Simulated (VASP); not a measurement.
# Hf4Si3O16 (a cell with a defect) in VASP: single point with PBE

Aim: the single point of Hf4Si3O16 (a cell with a defect) with PBE.

All numbers are computed with VASP 6.6.1; they aren't measurements. Logs are shortened: lines on timing, memory, paths and dates and some standing lists are left out, and cuts for length are marked.

**1. The cell of the first run**

The cell holds a defect, 23 atoms: a = 6.647 Å, b = 6.647 Å, c = 6.015 Å, α = 90.00°, β = 90.00°, γ = 90.00°.

**2. Single point, PBE**

INCAR reads:

```
SYSTEM = Hf4Si3O16
PREC     = Accurate       ! precision mode
ENCUT    = 520            ! plane-wave cutoff, eV
EDIFF    = 1E-6           ! SCF threshold, eV
ISMEAR   = -1             ! smearing method
SIGMA    = 0.01           ! smearing width, eV
LREAL    = .False.        ! projectors in reciprocal space
LASPH    = .True.         ! aspherical terms in the spheres
NELM     = 120            ! most SCF steps
ALGO     = Normal         ! electronic algorithm
ISIF     = 2              ! what is computed and relaxed
LWAVE    = .False.        ! write WAVECAR
LCHARG   = .False.        ! write CHGCAR
GGA      = PE             ! functional
NBANDS   = 91             ! bands
GGA_COMPAT= .False.
```

KPOINTS reads:

```
Automatic mesh
0
Gamma
  1 1 1
  0.25 0.25 0.25
```

POSCAR reads:

```
Hf4Si3O16
1.0
    6.6465279200      0.0000000000      0.0000000000
    0.0000000000      6.6465279200      0.0000000000
    0.0000000000      0.0000000000      6.0147349600
Hf Si O
4 3 16
Direct
   -0.0036498428      0.0036498428      0.0000000000
    0.5349100100      0.4650899900      0.5000000000
   -0.0557459353      0.5025782181      0.2229346157
    0.4974217819      0.0557459353      0.7770653843
    0.0117172301      0.4993398531      0.7541878369
    0.5006601469     -0.0117172301      0.2458121631
   -0.0069993733      0.0069993733      0.5000000000
   -0.0120920763      0.8244429051      0.3140164016
    0.5471301467      0.3354874945      0.8031279609
    0.2207464514      0.4477184882      0.6108086127
    0.6816245246     -0.0110852499      0.0658080578
    0.3144051259     -0.0098524709      0.0711708304
    0.8463197435      0.5158011330      0.5637085379
   -0.0083963273      0.1880905729      0.3144324621
    0.4848420887      0.7622908219      0.6215295311
    0.2377091781      0.5151579113      0.3784704689
    0.8119094271      0.0083963273      0.6855675379
    0.0098524709      0.6855948741      0.9288291696
    0.4841988670      0.1536802565      0.4362914621
    0.0110852499      0.3183754754      0.9341919422
    0.5522815118      0.7792535486      0.3891913873
    0.1755570949      0.0120920763      0.6859835984
    0.6645125055      0.4528698533      0.1968720391
```

Potentials or basis: VASP PAW PBE potentials, release 64 (Hf_pv, Si, O).

Started as:

```bash
$ cat potpaw_PBE.64/Hf_pv/POTCAR potpaw_PBE.64/Si/POTCAR potpaw_PBE.64/O/POTCAR > POTCAR
$ mpirun -np 1 vasp_std > vasp.out
```

OUTCAR:

```text
SYSTEM = Hf4Si3O16
   PREC = Accurate
   ENCUT = 520
   EDIFF = 1E-6
   ISMEAR = -1
   LREAL = .False.
   LASPH = .True.
   NELM = 120
   ISIF = 2
   GGA = PE

 ion  position               nearest neighbor table
   1  0.996  0.004  0.000-  11 2.13  20 2.13  18 2.16  12 2.16   8 2.23  22 2.23  17 2.25  14 2.25
                             7 3.01   7 3.01   3 3.59   4 3.59   4 3.61   3 3.61
   2  0.535  0.465  0.500-   9 2.02  23 2.02  19 2.13  13 2.13  15 2.13  16 2.13  21 2.19  10 2.19
                             3 3.20   4 3.20
   3  0.944  0.503  0.223-  23 1.89  13 2.15  16 2.16  20 2.17  14 2.18  18 2.19   8 2.23   5 2.85
                             2 3.20   5 3.23   1 3.59   1 3.61
   4  0.497  0.056  0.777-   9 1.89  19 2.15  15 2.16  11 2.17  17 2.18  12 2.19  22 2.23   6 2.85
                             2 3.20   6 3.23   1 3.59   1 3.61
   5  0.012  0.499  0.754-  13 1.59  20 1.62  18 1.62  10 1.67   3 2.85   3 3.23
   6  0.501  0.988  0.246-  19 1.59  11 1.62  12 1.62  21 1.67   4 2.85   4 3.23
   7  0.993  0.007  0.500-  14 1.64  17 1.64   8 1.65  22 1.65   1 3.01   1 3.01
   8  0.988  0.824  0.314-   7 1.65   3 2.23   1 2.23
   9  0.547  0.335  0.803-   4 1.89   2 2.02
  10  0.221  0.448  0.611-  16 1.47   5 1.67   2 2.19
  11  0.682  0.989  0.066-   6 1.62   1 2.13   4 2.17
  12  0.314  0.990  0.071-   6 1.62   1 2.16   4 2.19
  13  0.846  0.516  0.564-   5 1.59   2 2.13   3 2.15
  14  0.992  0.188  0.314-   7 1.64   3 2.18   1 2.25
  15  0.485  0.762  0.622-  21 1.47   2 2.13   4 2.16
  16  0.238  0.515  0.378-  10 1.47   2 2.13   3 2.16
  17  0.812  0.008  0.686-   7 1.64   4 2.18   1 2.25
  18  0.010  0.686  0.929-   5 1.62   1 2.16   3 2.19
  19  0.484  0.154  0.436-   6 1.59   2 2.13   4 2.15
  20  0.011  0.318  0.934-   5 1.62   1 2.13   3 2.17
  21  0.552  0.779  0.389-  15 1.47   6 1.67   2 2.19
  22  0.176  0.012  0.686-   7 1.65   4 2.23   1 2.23
  23  0.665  0.453  0.197-   3 1.89   2 2.02

  LATTYP: Found a simple tetragonal cell.
 ALAT       =     6.6465279200
 C/A-ratio  =     0.9049439094

  Lattice vectors:

 A1 = (   6.6465279200,   0.0000000000,   0.0000000000)
 A2 = (   0.0000000000,   6.6465279200,   0.0000000000)
 A3 = (   0.0000000000,   0.0000000000,   6.0147349600)

Analysis of symmetry for initial positions (statically):
=====================================================================
 Subroutine PRICEL returns:
 Original cell was already a primitive cell.

 Routine SETGRP: Setting up the symmetry group for a
 simple tetragonal supercell.

 Subroutine GETGRP returns: Found  2 space group operations
 (whereof  2 operations were pure point group operations)
 out of a pool of 16 trial point group operations.

The static configuration has the point symmetry C_2 .

Analysis of symmetry for dynamics (positions and initial velocities):
=====================================================================
 Subroutine PRICEL returns:
 Original cell was already a primitive cell.

 Routine SETGRP: Setting up the symmetry group for a
 simple tetragonal supercell.

 Subroutine GETGRP returns: Found  2 space group operations
 (whereof  2 operations were pure point group operations)
 out of a pool of 16 trial point group operations.

The dynamic configuration has the point symmetry C_2 .

 Subroutine INISYM returns: Found  2 space group operations
 (whereof  2 operations are pure point group operations),
 and found     1 'primitive' translations

----------------------------------------------------------------------------------------

                                     Primitive cell

  volume of cell :     265.7089

  direct lattice vectors                    reciprocal lattice vectors
     6.646527920  0.000000000  0.000000000     0.150454495  0.000000000  0.000000000
     0.000000000  6.646527920  0.000000000     0.000000000  0.150454495  0.000000000
     0.000000000  0.000000000  6.014734960     0.000000000  0.000000000  0.166258365

  length of vectors
     6.646527920  6.646527920  6.014734960     0.150454495  0.150454495  0.166258365

  position of ions in fractional coordinates (direct lattice)
     0.996350157  0.003649843  0.000000000
     0.534910010  0.465089990  0.500000000
     0.944254065  0.502578218  0.222934616
     0.497421782  0.055745935  0.777065384
     0.011717230  0.499339853  0.754187837
     0.500660147  0.988282770  0.245812163
[... 15 lines left out ...]
     0.175557095  0.012092076  0.685983598
     0.664512505  0.452869853  0.196872039

  ion indices of the primitive-cell ions
   primitive index   ion index
                 1           1
                 2           2
                 3           3
                 4           4
                 5           5
                 6           6
[... 15 lines left out ...]
                22          22
                23          23

----------------------------------------------------------------------------------------

 KPOINTS: Automatic mesh

Automatic generation of k-mesh.
 Grid dimensions read from file:
 generate k-points for:    1    1    1

 Generating k-lattice:

  Cartesian coordinates                     Fractional coordinates (reciprocal lattice)
     0.150454495  0.000000000  0.000000000     1.000000000  0.000000000  0.000000000
     0.000000000  0.150454495  0.000000000     0.000000000  1.000000000  0.000000000
     0.000000000  0.000000000  0.166258365     0.000000000  0.000000000  1.000000000

  Length of vectors
     0.150454495  0.150454495  0.166258365

  Shift w.r.t. Gamma in fractional coordinates (k-lattice)
     0.250000000  0.250000000  0.250000000

 Subroutine IBZKPT returns following result:
 ===========================================

 Found      3 irreducible k-points:

 Following reciprocal coordinates:
            Coordinates               Weight
  0.250000  0.250000  0.250000      2.000000
 -0.250000  0.250000  0.250000      4.000000
 -0.250000 -0.250000  0.250000      2.000000
   k-points           NKPTS =      3   k-points in BZ     NKDIM =      3   number of bands    NBANDS=     91
   number of dos      NEDOS =    301   number of ions     NIONS =     23
   total plane-waves  NPLWV = 120000
   dimension x,y,z NGX =    50 NGY =   50 NGZ =   48
   dimension x,y,z NGXF=   100 NGYF=  100 NGZF=   96
   ions per type =               4   3  16
   NGX,Y,Z   is equivalent  to a cutoff of  12.51, 12.51, 13.27 a.u.
   NGXF,Y,Z  is equivalent  to a cutoff of  25.01, 25.01, 26.53 a.u.
 SYSTEM =  Hf4Si3O16
   PREC   = accura    normal or accurate (medium, high low for compatibility)
   ISTART =      0    job   : 0-new  1-cont  2-samecut
   ICHARG =      2    charge: 1-file 2-atom 10-const
   ISPIN  =      1    spin polarized calculation?
   LNONCOLLINEAR =      F non collinear calculations
   LSORBIT =      F    spin-orbit coupling
   LASPH  =      T    aspherical Exc in radial PAW
   ENCUT  =  520.0 eV  38.22 Ry    6.18 a.u.  12.36 12.36 11.18*2*pi/ulx,y,z
   NELM   =    120;   NELMIN=  2; NELMDL= -5     # of ELM steps
   EDIFF  = 0.1E-05   stopping-criterion for ELM
   LREAL  =      F    real-space projection
   EDIFFG = 0.1E-04   stopping-criterion for IOM
   NSW    =      0    number of steps for IOM
   IBRION =     -1    ionic relax: 0-MD 1-quasi-New 2-CG
   NFREE  =      0    steps in history (QN), initial steepest desc. (CG)
   ISIF   =      2    stress and relaxation
   ISYM   =      2    0-nonsym 1-usesym 2-fastsym
   POTIM  = 0.5000    time-step for ionic-motion
   TEBEG  =    0.0;   TEEND  =   0.0 temperature during run
   PSTRESS=    0.0 pullay stress
   NELECT =     148.0000    total number of electrons
   NUPDOWN=      -1.0000    fix difference up-down
   EMIN   =  10.00;   EMAX   =-10.00  energy-range for DOS
   EFERMI =   0.00;   METHOD = LEGACY
   ISMEAR =    -1;   SIGMA  =   0.01  broadening in eV -4-tet -1-fermi 0-gaus
   EFERMI_NEDOS =   21; number of points for ismear=-14 and -15
   IALGO  =     38    algorithm
   IMIX   =      4    mixing-type and parameters
     AMIX     =   0.40;   BMIX     =  1.00
     AMIX_MAG =   1.60;   BMIX_MAG =  1.00
  volume/ion in A,a.u.               =      11.55        77.96
  Fermi-wavevector in a.u.,A,eV,Ry     =   1.346976  2.545416 24.685671  1.814346
  Thomas-Fermi vector in A             =   2.474765
   LORBIT       =      0    0 simple, 1 ext, 2 COOP (PROOUT), +10 PAW based schemes
   GGA     = PE    functional components
   LHFCALC =     F    Hartree Fock is set to
   AEXX    =    0.0000 exact exchange contribution
   IVDW    =     0    specifies the selected vdW correction
   LEPSILON=     F    determine dielectric tensor
   LRPA    =     F    only Hartree local field effects (RPA)
 non-spin polarized calculation
  energy-cutoff  :      520.00
  volume of cell :      265.71
 maximum number of plane-waves:      7149
 NGX is ok and might be reduce to    50
   NGX = 25   NGY = 25   NGZ = 23

 number of electron     148.0000016 magnetization

 Free energy of the ion-electron system (eV)
  ---------------------------------------------------
  ext. energy  EPLUGINS =         0.00000000
  ---------------------------------------------------
  free energy    TOTEN  =      -198.07649628 eV

  energy without entropy =     -198.07649628  energy(sigma->0) =     -198.07649628

 E-fermi :   3.0317     XC(G=0): -10.5173

 val. band max:        2.7444996697   @ k =  -0.2500  -0.2500   0.2500
 cond. band min:       6.3259251378   @ k =  -0.2500   0.2500   0.2500
 fundamental gap:      3.5814254681
 Fermi energy:         3.0316539337

 k-point     1 :       0.2500    0.2500    0.2500
  band No.  band energies     occupation
      1     -27.1843      2.00000
      2     -27.1785      2.00000
      3     -27.0702      2.00000
      4     -26.7765      2.00000
      5     -26.7374      2.00000
      6     -26.5625      2.00000
[... 78 lines left out ...]
     85       9.0998      0.00000
     86       9.2637      0.00000

 k-point     2 :      -0.2500    0.2500    0.2500
  band No.  band energies     occupation
      1     -27.1844      2.00000
      2     -27.1783      2.00000
      3     -27.0703      2.00000
      4     -26.7759      2.00000
      5     -26.7369      2.00000
      6     -26.5598      2.00000
[... 78 lines left out ...]
     85       9.2078      0.00000
     86       9.4098      0.00000

 k-point     3 :      -0.2500   -0.2500    0.2500
  band No.  band energies     occupation
      1     -27.1844      2.00000
      2     -27.1784      2.00000
      3     -27.0702      2.00000
      4     -26.7753      2.00000
      5     -26.7368      2.00000
      6     -26.5644      2.00000
[... 78 lines left out ...]
     85       9.2894      0.00000
     86       9.4105      0.00000
 [bands above 86 left out]

------------------------ aborting loop because EDIFF is reached ----------------------------------------

  FORCE on cell =-STRESS in cart. coord.  units (eV):
  Direction    XX          YY          ZZ          XY          YZ          ZX
  --------------------------------------------------------------------------------------
  -------------------------------------------------------------------------------------
  Total       11.8410717     11.8410717     14.7526162     -2.2840413     -0.1040163     -0.1040203
  in kB       71.3995428     71.3995428     88.9556352    -13.7723599     -0.6271997     -0.6272237
  external PRESSURE =      77.2515736 kB  Pullay stress =       0.0000000 kB

 VOLUME and BASIS-vectors are now :
 -----------------------------------------------------------------------------
  energy-cutoff  :      520.00
  volume of cell :      265.71
      direct lattice vectors                 reciprocal lattice vectors
     6.646527920  0.000000000  0.000000000     0.150454495  0.000000000  0.000000000
     0.000000000  6.646527920  0.000000000     0.000000000  0.150454495  0.000000000
     0.000000000  0.000000000  6.014734960     0.000000000  0.000000000  0.166258365

 POSITION                                       TOTAL-FORCE (eV/Angst)
 -----------------------------------------------------------------------------------
      6.62227      0.02426      0.00000         0.050503     -0.050503      0.000000
      3.55529      3.09123      3.00737        -0.050928      0.050928      0.000000
      6.27601      3.34040      1.34089        -0.010009      0.007272      0.042529
      3.30613      0.37052      4.67384        -0.007272      0.010009     -0.042529
      0.07788      3.31888      4.53624         0.017781      0.005017      0.026973
      3.32765      6.56865      1.47850        -0.005017     -0.017781     -0.026973
[... 15 lines left out ...]
      1.16685      0.08037      4.12601         0.061474      0.008956      0.146117
      4.41670      3.01001      1.18413         0.081180      0.036670      0.188153
 -----------------------------------------------------------------------------------
    total drift:                               -0.000841      0.000841      0.000000

  FREE ENERGIE OF THE ION-ELECTRON SYSTEM (eV)
  ---------------------------------------------------
  free  energy   TOTEN  =      -198.0764962788 eV

  energy  without entropy=     -198.0764962788  energy(sigma->0) =     -198.07649628
```

Wall time 3 min (1 thread of Intel Xeon 8481C, shared host); peak memory 0.36 GiB.

Results:

```yaml
Free_energy: -198.0765 eV
Pressure: 7.7 GPa
Largest_force: 0.243 eV/Å
Band_gap_on_the_k_mesh: 3.58 eV
```

Forces in eV/Å, atoms in the order of the input:
```
Hf   0.051 -0.051  0.000
Hf  -0.051  0.051  0.000
Hf  -0.010  0.007  0.043
Hf  -0.007  0.010 -0.043
Si   0.018  0.005  0.027
Si  -0.005 -0.018 -0.027
Si   0.026 -0.026  0.000
O   -0.009 -0.061 -0.146
O   -0.037 -0.081 -0.188
O    0.116 -0.050  0.146
O    0.103  0.058 -0.143
O   -0.117  0.015 -0.128
O   -0.148 -0.063 -0.173
O   -0.030  0.089 -0.150
O   -0.031 -0.037  0.238
O    0.037  0.031 -0.238
O   -0.089  0.030  0.150
O   -0.015  0.117  0.128
O    0.063  0.148  0.173
O   -0.058 -0.103  0.143
O    0.050 -0.116 -0.146
O    0.061  0.009  0.146
O    0.081  0.037  0.188
```

Levels at points of the mesh, in eV from the valence-band top:
```csv
k point,band 70,band 71,band 72,band 73,band 74,band 75,band 76,band 77,band 78,band 79
"(0.25, 0.25, 0.25)",-0.43,-0.38,-0.30,-0.16,-0.11,3.59,3.70,4.95,5.41,5.69
```

Caveat: spin-orbit coupling is left out, which moves the levels of the heavy elements.
